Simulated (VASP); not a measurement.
# Al3N2 (P2_1/m) in VASP: notebook, part 2 of 2

VASP 6.6.1.

## (3) Single point, PBE, collinear spin, ferromagnetic start

Input file INCAR:

```
SYSTEM = Al3N2
PREC = Accurate ; ENCUT = 600
EDIFF = 1E-6 ; ISMEAR = 0
SIGMA = 0.1 ; LREAL = .FALSE.
LASPH = .TRUE. ; NELM = 200
ALGO = Normal ; ISIF = 2
LWAVE = .FALSE. ; LCHARG = .FALSE.
ISPIN = 2 ; MAGMOM = 0 0 0 0 0 0 1 1 1 1
LORBIT = 11 ; GGA = PE
NBANDS = 34 ; GGA_COMPAT = .FALSE.
```

Input file KPOINTS:

```
Automatic mesh
0
G
  4 6 2
  0 0 0
```

Input file POSCAR:

```
Al3N2
1.0
    5.2637502438      0.0000000000      0.0000000000
    0.0000000000      2.7811990403      0.0000000000
   -0.7665201454      0.0000000000      7.9007604876
Al N
6 4
Direct
    0.7536847355      0.2500000000      0.9710817116
    0.2463152645      0.7500000000      0.0289182884
    0.4061499214      0.7500000000      0.7116897771
    0.8998664152      0.7500000000      0.6317480689
    0.5938500786      0.2500000000      0.2883102229
    0.1001335848      0.2500000000      0.3682519311
    0.3182755558      0.7500000000      0.2775443712
    0.8276002520      0.7500000000      0.3850605638
    0.1723997480      0.2500000000      0.6149394362
    0.6817244442      0.2500000000      0.7224556288
```

Potentials or basis: VASP PAW PBE potentials, release 64 (Al, N).

Started as:

```
$ cat potpaw_PBE.64/Al/POTCAR potpaw_PBE.64/N/POTCAR > POTCAR
$ mpirun -np 1 vasp_std > vasp.out
```

OUTCAR:

```text
SYSTEM = Al3N2
   PREC = Accurate
   ENCUT = 600
   EDIFF = 1E-6
   ISMEAR = 0
   LREAL = .FALSE.
   LASPH = .TRUE.
   NELM = 200
   ISIF = 2
   ISPIN = 2
   LORBIT = 11
   GGA = PE

 ion  position               nearest neighbor table
   1  0.754  0.250  0.971-  10 1.97   5 2.73   2 2.94   2 2.94   3 2.97   3 2.97   2 3.08   2 3.08
                             4 3.19   4 3.19
   2  0.246  0.750  0.029-   7 1.97   3 2.73   1 2.94   1 2.94   5 2.97   5 2.97   1 3.08   1 3.08
                             6 3.19   6 3.19
   3  0.406  0.750  0.712-   9 1.96   9 1.96  10 2.01  10 2.01   4 2.68   2 2.73   4 2.73   1 2.97
                             1 2.97   6 3.33   6 3.33
   4  0.900  0.750  0.632-   8 1.96  10 1.98  10 1.98   9 2.01   9 2.01   3 2.68   3 2.73   6 2.80
                             6 2.80   1 3.19   1 3.19   5 3.33   5 3.33
   5  0.594  0.250  0.288-   8 1.96   8 1.96   7 2.01   7 2.01   6 2.68   1 2.73   6 2.73   2 2.97
                             2 2.97   4 3.33   4 3.33
   6  0.100  0.250  0.368-   9 1.96   7 1.98   7 1.98   8 2.01   8 2.01   5 2.68   5 2.73   4 2.80
                             4 2.80   2 3.19   2 3.19   3 3.33   3 3.33
   7  0.318  0.750  0.278-   2 1.97   6 1.98   6 1.98   5 2.01   5 2.01
   8  0.828  0.750  0.385-   4 1.96   5 1.96   5 1.96   6 2.01   6 2.01
   9  0.172  0.250  0.615-   6 1.96   3 1.96   3 1.96   4 2.01   4 2.01
  10  0.682  0.250  0.722-   1 1.97   4 1.98   4 1.98   3 2.01   3 2.01

  LATTYP: Found a simple monoclinic cell.
 ALAT       =     5.2637502438
 B/A-ratio  =     0.5283683517
 C/A-ratio  =     1.5080230556
 COS(beta)  =    -0.0965651273

  Lattice vectors:

 A1 = (   5.2637502438,   0.0000000000,   0.0000000000)
 A2 = (   0.0000000000,   2.7811990403,   0.0000000000)
 A3 = (  -0.7665201454,   0.0000000000,   7.9007604876)

Analysis of symmetry for initial positions (statically):
=====================================================================
 Subroutine PRICEL returns:
[... 1039 lines left out ...]
      5      -0.7280      1.00000
      6      -0.0580      1.00000
[... 805 lines left out ...]
     30      15.3300      0.00000
     31      15.7389      0.00000
 [bands above 31 left out]

------------------------ aborting loop because EDIFF is reached ----------------------------------------

  FORCE on cell =-STRESS in cart. coord.  units (eV):
  Direction    XX          YY          ZZ          XY          YZ          ZX
  --------------------------------------------------------------------------------------
  -------------------------------------------------------------------------------------
  Total       -0.3607400     -0.2201247     -0.1109240      0.0000000      0.0000000      0.0325681
  in kB       -4.9969922     -3.0491798     -1.5365254      0.0000000      0.0000000      0.4511352
  external PRESSURE =      -3.1942325 kB  Pullay stress =       0.0000000 kB

 VOLUME and BASIS-vectors are now :
 -----------------------------------------------------------------------------
  energy-cutoff  :      600.00
  volume of cell :      115.66
      direct lattice vectors                 reciprocal lattice vectors
     5.263750244  0.000000000  0.000000000     0.189978619  0.000000000  0.018431446
     0.000000000  2.781199040  0.000000000     0.000000000  0.359557150  0.000000000
    -0.766520145  0.000000000  7.900760488     0.000000000  0.000000000  0.126570094

 POSITION                                       TOTAL-FORCE (eV/Angst)
 -----------------------------------------------------------------------------------
      3.22285      0.69530      7.67228        -0.002092      0.000000     -0.012478
      1.27438      2.08590      0.22848         0.002092      0.000000      0.012478
      1.59235      2.08590      5.62289        -0.006371      0.000000     -0.005925
      4.25242      2.08590      4.99129         0.020417      0.000000      0.008048
      2.90488      0.69530      2.27787         0.006371     -0.000000      0.005925
      0.24481      0.69530      2.90947        -0.020417      0.000000     -0.008048
      1.46258      2.08590      2.19281        -0.008477     -0.000000     -0.013969
      4.06112      2.08590      3.04227         0.003179      0.000000      0.003539
      0.43611      0.69530      4.85849        -0.003179      0.000000     -0.003539
      3.03465      0.69530      5.70795         0.008477      0.000000      0.013969
 -----------------------------------------------------------------------------------
    total drift:                               -0.000000      0.000000      0.000000

  FREE ENERGIE OF THE ION-ELECTRON SYSTEM (eV)
  ---------------------------------------------------
  free  energy   TOTEN  =       -63.1905066293 eV

  energy  without entropy=      -63.1861940007  energy(sigma->0) =      -63.18835031

 total charge

# of ion       s       p       d       tot
------------------------------------------
    1        0.416   0.367   0.000   0.783
    2        0.416   0.367   0.000   0.783
    3        0.340   0.391   0.000   0.731
    4        0.333   0.401   0.000   0.734
    5        0.340   0.391   0.000   0.731
    6        0.333   0.401   0.000   0.734
    7        1.231   2.576   0.000   3.808
    8        1.229   2.600   0.000   3.829
    9        1.229   2.600   0.000   3.829
   10        1.231   2.576   0.000   3.808
--------------------------------------------------
tot          7.100  12.670   0.000  19.770

 magnetization (x)

# of ion       s       p       d       tot
------------------------------------------
    1        0.000   0.000   0.000   0.000
    2        0.000   0.000   0.000   0.000
    3        0.000   0.000   0.000   0.000
    4        0.000  -0.000   0.000   0.000
    5        0.000   0.000   0.000   0.000
    6        0.000  -0.000   0.000   0.000
    7        0.000  -0.000   0.000  -0.000
    8        0.000  -0.000   0.000  -0.000
    9        0.000  -0.000   0.000  -0.000
   10        0.000  -0.000   0.000  -0.000
--------------------------------------------------
tot          0.000  -0.000   0.000  -0.000
```

OSZICAR:

```text
N       E                     dE             d eps       ncg     rms          rms(c)
DAV:   1     0.138989668289E+03    0.13899E+03   -0.17928E+04  3264   0.110E+03
DAV:   2    -0.560502381659E+02   -0.19504E+03   -0.18278E+03  4152   0.215E+02
DAV:   3    -0.710994131368E+02   -0.15049E+02   -0.14934E+02  4344   0.624E+01
DAV:   4    -0.712607629197E+02   -0.16135E+00   -0.16120E+00  3992   0.685E+00
DAV:   5    -0.712627938755E+02   -0.20310E-02   -0.20306E-02  4184   0.781E-01    0.188E+01
DAV:   6    -0.629713435438E+02    0.82915E+01   -0.29444E+01  4142   0.271E+01    0.612E+00
DAV:   7    -0.632390415704E+02   -0.26770E+00   -0.26485E+00  3908   0.737E+00    0.420E+00
DAV:   8    -0.631979582064E+02    0.41083E-01   -0.23463E-01  4014   0.260E+00    0.152E+00
DAV:   9    -0.631895751947E+02    0.83830E-02   -0.30793E-02  4212   0.104E+00    0.482E-01
DAV:  10    -0.631896871516E+02   -0.11196E-03   -0.12734E-02  4122   0.516E-01    0.271E-01
DAV:  11    -0.631903726645E+02   -0.68551E-03   -0.10163E-03  3766   0.177E-01    0.155E-01
DAV:  12    -0.631904643687E+02   -0.91704E-04   -0.24093E-04  3916   0.901E-02    0.512E-02
DAV:  13    -0.631904960349E+02   -0.31666E-04   -0.47179E-05  3814   0.371E-02    0.158E-02
DAV:  14    -0.631905053087E+02   -0.92738E-05   -0.78422E-06  3828   0.149E-02    0.630E-03
DAV:  15    -0.631905065133E+02   -0.12045E-05   -0.22182E-06  3560   0.740E-03    0.238E-03
DAV:  16    -0.631905066293E+02   -0.11597E-06   -0.27725E-07  2008   0.311E-03
   1 F= -.63190507E+02 E0= -.63188350E+02  d E =-.431263E-02  mag=    -0.0001
```

stdout:

```text
POSCAR found type information on POSCAR AlN
 POSCAR found :  2 types and      10 ions
 scaLAPACK will be used
 LDA part: xc-table for (Slater+PW92), standard interpolation
 POSCAR, INCAR and KPOINTS ok, starting setup
 FFT: planning ... GRIDC
 FFT: planning ... GRID_SOFT
 FFT: planning ... GRID
 WAVECAR not read
 entering main loop
```

It took 5.4 min on 1 thread of Oxide Virtual Turin-like, shared host; peak memory 0.33 GiB.

What came out:

- Free energy: -63.1905 eV
- Pressure: -0.3 GPa
- Largest force: 0.022 eV/Å
- Band gap on the k mesh: zero (filled and empty bands overlap)
- Net moment: 0.00 μB per cell
- Valence electrons inside the program's atomic spheres: Al 0.78, 0.73 (each value once); N 3.81, 3.83 (each value once)

Forces in eV/Å, atoms in the order of the input:
```
Al  -0.002  0.000 -0.012
Al   0.002  0.000  0.012
Al  -0.006  0.000 -0.006
Al   0.020  0.000  0.008
Al   0.006  0.000  0.006
Al  -0.020  0.000 -0.008
N   -0.008  0.000 -0.014
N    0.003  0.000  0.004
N   -0.003  0.000 -0.004
N    0.008  0.000  0.014
```

Stress tensor (GPa, compression positive):
```
-0.50  0.00  0.05
 0.00 -0.30  0.00
 0.05  0.00 -0.15
```

Caveat: the k points lie up to 0.40 Å⁻¹ apart, too coarse for converged energies and pressures of a metal.
